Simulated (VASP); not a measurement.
# Mg3SiN (Pm-3m) in VASP: notebook

The runs below take Mg3SiN through single point, with PBE.

All numbers are computed with VASP 6.6.1; they aren't measurements. Logs are shortened: lines on timing, memory, paths and dates and some standing lists are left out, and cuts for length are marked.

### 1 The cell of the first run

The structure is cubic, space group Pm-3m (No. 221). Conventional cell: a = 4.358 Å, b = 4.358 Å, c = 4.358 Å, α = 90.00°, β = 90.00°, γ = 90.00°. Within 2.9 Å of Mg (site symmetry 4/mmm) lie 2 N at 2.18 Å. Within 4.1 Å of Si (site symmetry m-3m) lie 12 Mg at 3.08 Å and 8 N at 3.77 Å. Within 2.9 Å of N (site symmetry m-3m) lie 6 Mg at 2.18 Å.

The cell was generated, and may not be a known phase.

### 2 Single point, PBE, collinear spin, ferromagnetic start

INCAR reads:

```
  ALGO = Normal
  EDIFF = 1E-6
  ENCUT = 600
  GGA = PE
  GGA_COMPAT = F
  ISIF = 2
  ISMEAR = 0
  ISPIN = 2
  LASPH = T
  LCHARG = F
  LORBIT = 11
  LREAL = F
  LWAVE = F
  MAGMOM = 0 0 0 0 1
  NBANDS = 20
  NELM = 200
  PREC = Accurate
  SIGMA = 0.1
```

KPOINTS reads:

```
k-points
0
Gamma
  4 4 4
```

POSCAR reads:

```
Mg3SiN
1.0
    4.3584172200      0.0000000000      0.0000000000
    0.0000000000      4.3584172200      0.0000000000
    0.0000000000      0.0000000000      4.3584172200
Mg Si N
3 1 1
Direct
    0.5000000000      0.0000000000      0.0000000000
    0.0000000000      0.5000000000      0.0000000000
    0.0000000000      0.0000000000      0.5000000000
    0.5000000000      0.5000000000      0.5000000000
    0.0000000000      0.0000000000      0.0000000000
```

Potentials or basis: VASP PAW PBE potentials, release 64 (Mg, Si, N).

On the command line:

```bash
$ cat potpaw_PBE.64/Mg/POTCAR potpaw_PBE.64/Si/POTCAR potpaw_PBE.64/N/POTCAR > POTCAR
$ mpirun -np 1 vasp_std > vasp.out
```

OUTCAR:

```text
EDIFF = 1E-6
   ENCUT = 600
   GGA = PE
   ISIF = 2
   ISMEAR = 0
   ISPIN = 2
   LASPH = T
   LORBIT = 11
   LREAL = F
   NELM = 200
   PREC = Accurate

 ion  position               nearest neighbor table
   1  0.500  0.000  0.000-   5 2.18   5 2.18   4 3.08   2 3.08   3 3.08   4 3.08   2 3.08   4 3.08
                             4 3.08   2 3.08   3 3.08   3 3.08   3 3.08   2 3.08
   2  0.000  0.500  0.000-   5 2.18   5 2.18   4 3.08   1 3.08   3 3.08   4 3.08   1 3.08   3 3.08
                             3 3.08   3 3.08   1 3.08   4 3.08   4 3.08   1 3.08
   3  0.000  0.000  0.500-   5 2.18   5 2.18   4 3.08   1 3.08   1 3.08   2 3.08   2 3.08   2 3.08
                             4 3.08   2 3.08   1 3.08   4 3.08   1 3.08   4 3.08
   4  0.500  0.500  0.500-   1 3.08   2 3.08   3 3.08   1 3.08   2 3.08   1 3.08   3 3.08   1 3.08
                             2 3.08   3 3.08   2 3.08   3 3.08
   5  0.000  0.000  0.000-   1 2.18   2 2.18   3 2.18   3 2.18   2 2.18   1 2.18

  LATTYP: Found a simple cubic cell.
 ALAT       =     4.3584172200

  Lattice vectors:

 A1 = (   4.3584172200,   0.0000000000,   0.0000000000)
 A2 = (   0.0000000000,   4.3584172200,   0.0000000000)
 A3 = (   0.0000000000,   0.0000000000,   4.3584172200)

Analysis of symmetry for initial positions (statically):
=====================================================================
 Subroutine PRICEL returns:
 Original cell was already a primitive cell.

 Routine SETGRP: Setting up the symmetry group for a
 simple cubic supercell.

 Subroutine GETGRP returns: Found 48 space group operations
 (whereof 48 operations were pure point group operations)
 out of a pool of 48 trial point group operations.

The static configuration has the point symmetry O_h .

Analysis of symmetry for dynamics (positions and initial velocities):
=====================================================================
 Subroutine PRICEL returns:
 Original cell was already a primitive cell.

 Routine SETGRP: Setting up the symmetry group for a
 simple cubic supercell.

 Subroutine GETGRP returns: Found 48 space group operations
 (whereof 48 operations were pure point group operations)
 out of a pool of 48 trial point group operations.

The dynamic configuration has the point symmetry O_h .

Analysis of structural, dynamic, and magnetic symmetry:
=====================================================================
 Subroutine PRICEL returns:
 Original cell was already a primitive cell.

 Routine SETGRP: Setting up the symmetry group for a
 simple cubic supercell.

 Subroutine GETGRP returns: Found 48 space group operations
 (whereof 48 operations were pure point group operations)
 out of a pool of 48 trial point group operations.

The overall configuration has the point symmetry O_h .

 Subroutine INISYM returns: Found 48 space group operations
 (whereof 48 operations are pure point group operations),
 and found     1 'primitive' translations

----------------------------------------------------------------------------------------

                                     Primitive cell

  volume of cell :      82.7916

  direct lattice vectors                    reciprocal lattice vectors
     4.358417220  0.000000000  0.000000000     0.229441091  0.000000000  0.000000000
     0.000000000  4.358417220  0.000000000     0.000000000  0.229441091  0.000000000
     0.000000000  0.000000000  4.358417220     0.000000000  0.000000000  0.229441091

  length of vectors
     4.358417220  4.358417220  4.358417220     0.229441091  0.229441091  0.229441091

  position of ions in fractional coordinates (direct lattice)
     0.500000000  0.000000000  0.000000000
     0.000000000  0.500000000  0.000000000
     0.000000000  0.000000000  0.500000000
     0.500000000  0.500000000  0.500000000
     0.000000000  0.000000000  0.000000000

  ion indices of the primitive-cell ions
   primitive index   ion index
[... 37 lines left out ...]
  0.250000  0.250000  0.000000     12.000000
  0.500000  0.250000  0.000000     12.000000
  0.500000  0.500000  0.000000      3.000000
  0.250000  0.250000  0.250000      8.000000
  0.500000  0.250000  0.250000     12.000000
  0.500000  0.500000  0.250000      6.000000
  0.500000  0.500000  0.500000      1.000000
   k-points           NKPTS =     10   k-points in BZ     NKDIM =     10   number of bands    NBANDS=     20
   number of dos      NEDOS =    301   number of ions     NIONS =      5
   total plane-waves  NPLWV =  46656
   dimension x,y,z NGX =    36 NGY =   36 NGZ =   36
   dimension x,y,z NGXF=    72 NGYF=   72 NGZF=   72
   ions per type =               3   1   1
   NGX,Y,Z   is equivalent  to a cutoff of  13.73, 13.73, 13.73 a.u.
   NGXF,Y,Z  is equivalent  to a cutoff of  27.46, 27.46, 27.46 a.u.
 SYSTEM =  unknown system
   PREC   = accura    normal or accurate (medium, high low for compatibility)
   ISTART =      0    job   : 0-new  1-cont  2-samecut
   ICHARG =      2    charge: 1-file 2-atom 10-const
   ISPIN  =      2    spin polarized calculation?
   LNONCOLLINEAR =      F non collinear calculations
   LSORBIT =      F    spin-orbit coupling
   LASPH  =      T    aspherical Exc in radial PAW
   ENCUT  =  600.0 eV  44.10 Ry    6.64 a.u.   8.70  8.70  8.70*2*pi/ulx,y,z
   NELM   =    200;   NELMIN=  2; NELMDL= -5     # of ELM steps
   EDIFF  = 0.1E-05   stopping-criterion for ELM
   LREAL  =      F    real-space projection
   EDIFFG = 0.1E-04   stopping-criterion for IOM
   NSW    =      0    number of steps for IOM
   IBRION =     -1    ionic relax: 0-MD 1-quasi-New 2-CG
   NFREE  =      0    steps in history (QN), initial steepest desc. (CG)
   ISIF   =      2    stress and relaxation
   ISYM   =      2    0-nonsym 1-usesym 2-fastsym
   POTIM  = 0.5000    time-step for ionic-motion
   TEBEG  =    0.0;   TEEND  =   0.0 temperature during run
   PSTRESS=    0.0 pullay stress
   NELECT =      15.0000    total number of electrons
   NUPDOWN=      -1.0000    fix difference up-down
   EMIN   =  10.00;   EMAX   =-10.00  energy-range for DOS
   EFERMI =   0.00;   METHOD = LEGACY
   ISMEAR =     0;   SIGMA  =   0.10  broadening in eV -4-tet -1-fermi 0-gaus
   EFERMI_NEDOS =   21; number of points for ismear=-14 and -15
   IALGO  =     38    algorithm
   IMIX   =      4    mixing-type and parameters
     AMIX     =   0.40;   BMIX     =  1.00
     AMIX_MAG =   1.60;   BMIX_MAG =  1.00
  volume/ion in A,a.u.               =      16.56       111.74
  Fermi-wavevector in a.u.,A,eV,Ry     =   0.926353  1.750553 11.675562  0.858130
  Thomas-Fermi vector in A             =   2.052306
   LORBIT       =     11    0 simple, 1 ext, 2 COOP (PROOUT), +10 PAW based schemes
   GGA     = PE    functional components
   LHFCALC =     F    Hartree Fock is set to
   AEXX    =    0.0000 exact exchange contribution
   IVDW    =     0    specifies the selected vdW correction
   LEPSILON=     F    determine dielectric tensor
   LRPA    =     F    only Hartree local field effects (RPA)
 spin polarized calculation
 Gauss-broadening in eV      SIGMA  =   0.10
  energy-cutoff  :      600.00
  volume of cell :       82.79
 maximum number of plane-waves:      2800
 NGX is ok and might be reduce to    36
   NGX = 17   NGY = 17   NGZ = 17

 number of electron      14.9999997 magnetization       0.0095275

 number of electron      14.9999997 magnetization      -0.0008058

 Free energy of the ion-electron system (eV)
  ---------------------------------------------------
  ext. energy  EPLUGINS =         0.00000000
  ---------------------------------------------------
  free energy    TOTEN  =       -19.95026650 eV

  energy without entropy =      -19.93043229  energy(sigma->0) =      -19.94034939

 E-fermi :   4.0912     XC(G=0):  -9.4930

 val. band max:        4.0706890097   @ k =   0.5000   0.2500   0.0000
 cond. band min:       4.1650989175   @ k =   0.2500   0.2500   0.0000
 fundamental gap:      0.0944099079
 Fermi energy:         4.0911681410

 spin component 1

 k-point     1 :       0.0000    0.0000    0.0000
  band No.  band energies     occupation
      1      -9.5973      1.00000
      2      -3.7892      1.00000
      3       0.7073      1.00000
      4       0.7073      1.00000
      5       0.7073      1.00000
      6       4.5478      0.00000
[... 196 lines left out ...]
      5       0.1141      1.00000
      6       1.3116      1.00000
[... 11 lines left out ...]
     18      16.0722      0.00000
     19      16.5346      0.00000
 Fermi energy:         4.0911681410

 spin component 2

 k-point     1 :       0.0000    0.0000    0.0000
  band No.  band energies     occupation
      1      -9.5974      1.00000
      2      -3.7896      1.00000
      3       0.7071      1.00000
      4       0.7071      1.00000
      5       0.7071      1.00000
      6       4.5473      0.00000
[... 196 lines left out ...]
      5       0.1140      1.00000
      6       1.3113      1.00000
[... 11 lines left out ...]
     18      16.0719      0.00000
     19      16.5346      0.00000
 [bands above 19 left out]

------------------------ aborting loop because EDIFF is reached ----------------------------------------

  FORCE on cell =-STRESS in cart. coord.  units (eV):
  Direction    XX          YY          ZZ          XY          YZ          ZX
  --------------------------------------------------------------------------------------
  -------------------------------------------------------------------------------------
  Total       -2.9641762     -2.9641762     -2.9641762     -0.0000000      0.0000000     -0.0000000
  in kB      -57.3625165    -57.3625165    -57.3625165     -0.0000000      0.0000000     -0.0000000
  external PRESSURE =     -57.3625165 kB  Pullay stress =       0.0000000 kB

 VOLUME and BASIS-vectors are now :
 -----------------------------------------------------------------------------
  energy-cutoff  :      600.00
  volume of cell :       82.79
      direct lattice vectors                 reciprocal lattice vectors
     4.358417220  0.000000000  0.000000000     0.229441091  0.000000000  0.000000000
     0.000000000  4.358417220  0.000000000     0.000000000  0.229441091  0.000000000
     0.000000000  0.000000000  4.358417220     0.000000000  0.000000000  0.229441091

 POSITION                                       TOTAL-FORCE (eV/Angst)
 -----------------------------------------------------------------------------------
      2.17921      0.00000      0.00000         0.000000      0.000000      0.000000
      0.00000      2.17921      0.00000         0.000000      0.000000      0.000000
      0.00000      0.00000      2.17921         0.000000      0.000000      0.000000
      2.17921      2.17921      2.17921         0.000000      0.000000      0.000000
      0.00000      0.00000      0.00000         0.000000      0.000000      0.000000
 -----------------------------------------------------------------------------------
    total drift:                               -0.000000      0.000000      0.000000

  FREE ENERGIE OF THE ION-ELECTRON SYSTEM (eV)
  ---------------------------------------------------
  free  energy   TOTEN  =       -19.9502664985 eV

  energy  without entropy=      -19.9304322852  energy(sigma->0) =      -19.94034939

 total charge

# of ion       s       p       d       tot
------------------------------------------
    1        0.159   0.141   0.041   0.341
    2        0.159   0.141   0.041   0.341
    3        0.159   0.141   0.041   0.341
    4        0.800   0.806   0.000   1.606
    5        1.241   2.413   0.000   3.654
--------------------------------------------------
tot          2.519   3.641   0.123   6.283

 magnetization (x)

# of ion       s       p       d       tot
------------------------------------------
    1        0.000  -0.000  -0.000  -0.000
    2        0.000  -0.000  -0.000  -0.000
    3        0.000  -0.000  -0.000  -0.000
    4        0.000  -0.000   0.000  -0.000
    5       -0.000  -0.000   0.000  -0.000
--------------------------------------------------
tot          0.000  -0.000  -0.000  -0.000
```

Run time: 51 s. Hardware: 1 thread of Intel Xeon 8481C, shared host; peak memory 0.25 GiB.

What came out:

| Property | Result |
| --- | --- |
| Free energy | -19.9503 eV |
| Pressure | -5.7 GPa |
| Net moment | 0.00 μB per cell |
| Valence electrons inside the program's atomic spheres | Mg 0.34; Si 1.61; N 3.65 |

Caveat: the k points lie up to 0.36 Å⁻¹ apart.

### 3 Single point, PBE

This run uses another cell than the first one, of 15.36 Å³/atom.

INCAR reads:

```
PREC = Accurate ; ENCUT = 600
EDIFF = 1E-6 ; ISMEAR = 0
SIGMA = 0.1 ; LREAL = False
LASPH = True ; NELM = 120
ALGO = Normal ; ISIF = 2
LWAVE = False ; LCHARG = False
GGA = PE ; NBANDS = 16
GGA_COMPAT = False
```

KPOINTS reads:

```
regular mesh
0
Gamma
  10 10 10
```

POSCAR: that of step 2 with these lines changed.

```diff
@@ -2,5 +2,5 @@
 1.0
-    4.3584172200      0.0000000000      0.0000000000
-    0.0000000000      4.3584172200      0.0000000000
-    0.0000000000      0.0000000000      4.3584172200
+    4.2510259192      0.0000000000      0.0000000000
+    0.0000000000      4.2510259192      0.0000000000
+    0.0000000000      0.0000000000      4.2510259192
 Mg Si N
```

Potentials or basis: VASP PAW PBE potentials, release 64 (Mg, Si, N).

On the command line:

```bash
$ cat potpaw_PBE.64/Mg/POTCAR potpaw_PBE.64/Si/POTCAR potpaw_PBE.64/N/POTCAR > POTCAR
$ mpirun -np 1 vasp_std > vasp.out
```

It took 50 s on 1 thread of Intel Xeon 8481C, shared host; peak memory 0.26 GiB.

It converged, with:

```
Free energy            : -20.0387 eV
Pressure               : -0.3 GPa
Band gap on the k mesh : zero (an odd number of electrons rules out a gap without spin polarisation)
```

Levels at points of the mesh, in eV from the Fermi level:
```tsv
k point	band 4	band 5	band 6	band 7	band 8	band 9	band 10	band 11	band 12	band 13
(0.00, 0.00, 0.00)	-3.45	-3.45	0.66	0.66	0.66	1.32	1.32	3.00	6.45	6.45
(0.50, 0.00, 0.00)	-2.99	-2.99	-2.78	-0.19	-0.19	2.36	4.33	5.11	5.36	5.36
(0.50, 0.50, 0.00)	-5.17	-2.81	-0.64	-0.64	0.57	1.22	2.93	3.71	3.71	7.86
(0.50, 0.50, 0.50)	-4.06	-4.06	-2.81	-2.81	-2.81	3.77	3.77	3.77	7.20	9.48
```

### 4 Single point, PBE

INCAR reads:

```
SYSTEM = Mg3SiN
  PREC = Accurate
  ENCUT = 600
  EDIFF = 1E-6
  ISMEAR = 0
  SIGMA = 0.1
  LREAL = .FALSE.
  LASPH = .TRUE.
  NELM = 120
  ALGO = Normal
  ISIF = 2
  LWAVE = .FALSE.
  LCHARG = .FALSE.
  GGA = PE
  NBANDS = 16
  GGA_COMPAT = .FALSE.
```

KPOINTS reads:

```
Automatic mesh
0
G
  4 4 4
  0 0 0
```

POSCAR: that of step 3 with these lines changed.

```diff
@@ -2,5 +2,5 @@
 1.0
-    4.2510259192      0.0000000000      0.0000000000
-    0.0000000000      4.2510259192      0.0000000000
-    0.0000000000      0.0000000000      4.2510259192
+    4.3584172200      0.0000000000      0.0000000000
+    0.0000000000      4.3584172200      0.0000000000
+    0.0000000000      0.0000000000      4.3584172200
 Mg Si N
```

On the command line:

```bash
$ cat potpaw_PBE.64/Mg/POTCAR potpaw_PBE.64/Si/POTCAR potpaw_PBE.64/N/POTCAR > POTCAR
$ mpirun -np 1 vasp_std > vasp.out
```

It took 17 s on 1 thread of Intel Xeon 8481C, shared host; peak memory 0.21 GiB.

It converged, with:

```yaml
Free_energy: -19.9503 eV
Pressure: -5.7 GPa
Band_gap_on_the_k_mesh: zero (an odd number of electrons rules out a gap without spin polarisation)
```

Levels at points of the mesh, in eV from the Fermi level:
| k point | band 4 | band 5 | band 6 | band 7 | band 8 | band 9 | band 10 | band 11 | band 12 | band 13 |
| --- | --- | --- | --- | --- | --- | --- | --- | --- | --- | --- |
| (0.00, 0.00, 0.00) | -3.38 | -3.38 | 0.46 | 0.46 | 0.46 | 1.13 | 1.13 | 2.18 | 6.20 | 6.20 |
| (0.50, 0.00, 0.00) | -2.94 | -2.94 | -2.87 | -0.32 | -0.32 | 2.22 | 3.80 | 4.49 | 4.98 | 4.98 |
| (0.50, 0.50, 0.00) | -5.04 | -2.76 | -0.71 | -0.71 | 0.40 | 0.85 | 2.55 | 3.46 | 3.46 | 7.20 |
| (0.50, 0.50, 0.50) | -3.98 | -3.98 | -2.78 | -2.78 | -2.78 | 3.43 | 3.43 | 3.43 | 6.49 | 8.67 |

Caveat: the k points lie up to 0.36 Å⁻¹ apart, too coarse for converged energies and pressures of a metal.

### 5 Single point, PBE

This run uses another cell than the first one, of 15.32 Å³/atom.

INCAR reads:

```
SYSTEM = Mg3SiN
ALGO     = Normal         ! electronic algorithm
EDIFF    = 1E-6           ! SCF threshold, eV
ENCUT    = 600            ! plane-wave cutoff, eV
GGA      = PE             ! functional
GGA_COMPAT= .False.      
ISIF     = 2              ! what is computed and relaxed
ISMEAR   = 0              ! smearing method
LASPH    = .True.         ! aspherical terms in the spheres
LCHARG   = .False.        ! write CHGCAR
LREAL    = .False.        ! projectors in reciprocal space
LWAVE    = .False.        ! write WAVECAR
NBANDS   = 16             ! bands
NELM     = 120            ! most SCF steps
PREC     = Accurate       ! precision mode
SIGMA    = 0.1            ! smearing width, eV
```

KPOINTS reads:

```
k-points
0
Gamma
  4 4 4
  0 0 0
```

POSCAR: that of step 4 with these lines changed.

```diff
@@ -2,5 +2,5 @@
 1.0
-    4.3584172200      0.0000000000      0.0000000000
-    0.0000000000      4.3584172200      0.0000000000
-    0.0000000000      0.0000000000      4.3584172200
+    4.2465314834      0.0000000000      0.0000000000
+    0.0000000000      4.2465314834      0.0000000000
+    0.0000000000      0.0000000000      4.2465314834
 Mg Si N
```

On the command line:

```bash
$ cat potpaw_PBE.64/Mg/POTCAR potpaw_PBE.64/Si/POTCAR potpaw_PBE.64/N/POTCAR > POTCAR
$ mpirun -np 1 vasp_std > vasp.out
```

Wall time 35 s (1 thread of Intel Xeon 8481C, shared host); peak memory 0.21 GiB.

The run converged. Its results:

* Free energy: -20.0709 eV
* Pressure: -0.2 GPa
* Band gap on the k mesh: zero (an odd number of electrons rules out a gap without spin polarisation)

Levels at points of the mesh, in eV from the Fermi level:
| k point | band 4 | band 5 | band 6 | band 7 | band 8 | band 9 | band 10 | band 11 | band 12 | band 13 |
| --- | --- | --- | --- | --- | --- | --- | --- | --- | --- | --- |
| (0.00, 0.00, 0.00) | -3.56 | -3.56 | 0.53 | 0.53 | 0.53 | 1.16 | 1.16 | 2.88 | 6.30 | 6.30 |
| (0.50, 0.00, 0.00) | -3.09 | -3.09 | -2.89 | -0.35 | -0.35 | 2.20 | 4.21 | 4.99 | 5.23 | 5.23 |
| (0.50, 0.50, 0.00) | -5.31 | -2.90 | -0.76 | -0.76 | 0.42 | 1.08 | 2.79 | 3.56 | 3.56 | 7.74 |
| (0.50, 0.50, 0.50) | -4.17 | -4.17 | -2.97 | -2.97 | -2.97 | 3.66 | 3.66 | 3.66 | 7.10 | 9.37 |

Caveat: the k points lie up to 0.37 Å⁻¹ apart, too coarse for converged energies and pressures of a metal.

### 6 The runs side by side

| spin | cell | k mesh | gap on the mesh (eV) | pressure (GPa) |
| --- | --- | --- | --- | --- |
| collinear, ferromagnetic start | a = 4.358 Å, 5 atoms | 4 × 4 × 4 | none | -5.7 |
| off | a = 4.251 Å, 5 atoms | 10 × 10 × 10 | none | -0.3 |
| off | a = 4.358 Å, 5 atoms | 4 × 4 × 4 | none | -5.7 |
| off | a = 4.247 Å, 5 atoms | 4 × 4 × 4 | none | -0.2 |

Alike in all rows: task single point; level PBE; potentials or basis VASP PAW PBE potentials, release 64 (Mg, Si, N); cutoff (eV) 600; smearing gaussian 0.1 eV.

Caveats: some runs use coarse meshes.

Absolute energies hang on the potentials; compare differences alone.

The gap in the log of VASP goes by the Fermi energy; the results here count the filled bands.